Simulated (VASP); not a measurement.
Wanted: the native input for a VASP 6.6.1 run.

```
Task                               : single point
Functional                         : HSE06
Potentials or basis                : VASP PAW PBE potentials, release 64 (Pb_d, Se)
Cutoff                             : 520 eV
k mesh                             : 6 × 6 × 6
Occupations                        : gaussian, width 0.01 eV
Spin                               : no spin polarisation
Dipole correction                  : no
Grid for exact exchange (PRECFOCK) : Normal
Further INCAR settings             : ALGO = Normal; EDIFF = 1e-06; NBANDS = 17
Share of exact exchange            : 0.25
Screening parameter                : 0.2079 1/Å
```

PbSe:

```
Pb Se
1.0
     0.00000    3.08870    3.08870
     3.08870    0.00000    3.08870
     3.08870    3.08870    0.00000
Pb Se
1 1
Direct
  0.00000 0.00000 0.00000
  0.50000 0.50000 0.50000
```

The input as run:

POSCAR

```
PbSe
1.0
    0.0000000000      3.0887022195      3.0887022195
    3.0887022195      0.0000000000      3.0887022195
    3.0887022195      3.0887022195      0.0000000000
Pb Se
1 1
Direct
    0.0000000000      0.0000000000      0.0000000000
    0.5000000000      0.5000000000      0.5000000000
```

INCAR.step1

```
  ALGO = Normal
  EDIFF = 1E-5
  ENCUT = 520
  GGA = PE
  ISIF = 2
  ISMEAR = 0
  KPAR = 2
  LASPH = True
  LREAL = False
  LWAVE = True
  NBANDS = 17
  NELM = 60
  PREC = Accurate
  SIGMA = 0.01
```

INCAR.step2

```
  ALGO = Normal
  EDIFF = 1E-6
  ENCUT = 520
  GGA = PE
  HFSCREEN = 0.2079
  ISIF = 2
  ISMEAR = 0
  ISTART = 1
  KPAR = 2
  LASPH = True
  LCHARG = True
  LHFCALC = True
  LREAL = False
  LVHAR = True
  LWAVE = False
  NBANDS = 17
  NELM = 60
  PREC = Accurate
  PRECFOCK = Normal
  SIGMA = 0.01
```

KPOINTS

```
k-points
0
Gamma
  6 6 6
```

Potentials or basis: VASP PAW PBE potentials, release 64 (Pb_d, Se).

The run is started by

```bash
$ cat potpaw_PBE.64/Pb_d/POTCAR potpaw_PBE.64/Se/POTCAR > POTCAR
$ cp INCAR.step1 INCAR
$ mpirun -np 2 vasp_std > vasp.out
$ cp INCAR.step2 INCAR
$ mpirun -np 2 vasp_std > vasp.out
```

It gave:

| Property | Result |
| --- | --- |
| Pressure | -0.3 GPa |
| Band gap on the k mesh | 0.80 eV |

Caveat: the PAW data sets were made with another functional, which shifts forces and pressure a little; spin-orbit coupling is left out, which moves the levels of the heavy elements.

It took 24 min on 2 MPI ranks on Intel(R) Xeon(R) 6975P-C (Granite Rapids), with other jobs on the host, peak memory 0.3 GiB a rank.
